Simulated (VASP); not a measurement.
Input of a VASP 6.6.1 run:

The input INCAR:

```
SYSTEM = Zr3S2
PREC = Accurate ; ENCUT = 520
EDIFF = 1E-7 ; ISMEAR = 0
SIGMA = 0.1 ; LREAL = .False.
LASPH = .True. ; NELM = 100
ALGO = Normal ; ISIF = 2
LWAVE = .False. ; LCHARG = .False.
GGA = PE ; NBANDS = 59
```

File KPOINTS:

```
Automatic mesh
0
Gamma
  6 6 10
  0 0 0
```

The input POSCAR:

```
Zr3S2
1.0
    7.1526274937      0.0000000000      0.0000000000
    0.0000000000      7.1526274937      0.0000000000
    0.0000000000      0.0000000000      3.4701650791
Zr S
6 4
Direct
    0.3423302155      0.1576697845      0.5000000000
    0.6576697845      0.8423302155      0.5000000000
    0.8423302155      0.3423302155      0.5000000000
    0.1576697845      0.6576697845      0.5000000000
    0.0000000000      0.0000000000      0.0000000000
    0.5000000000      0.5000000000      0.0000000000
    0.1485536463      0.3514463537      0.0000000000
    0.8514463537      0.6485536463      0.0000000000
    0.3514463537      0.8514463537      0.0000000000
    0.6485536463      0.1485536463      0.0000000000
```

Potentials or basis: VASP PAW PBE potentials, release 64 (Zr_sv, S).

The run is started by

```console
$ cat potpaw_PBE.64/Zr_sv/POTCAR potpaw_PBE.64/S/POTCAR > POTCAR
$ mpirun -np 1 vasp_std > vasp.out
```

(1) Predict the pressure.

(2) Estimate the largest force.

Results:

(1) 0.1 GPa.

(2) 0.005 eV/Å.

Time and hardware: the PBE single point behind this (10 atoms in its input) took 6.7 min on one MPI rank of Intel Xeon 6975P-C (Granite Rapids). The host was shared with other jobs, which can slow a run.
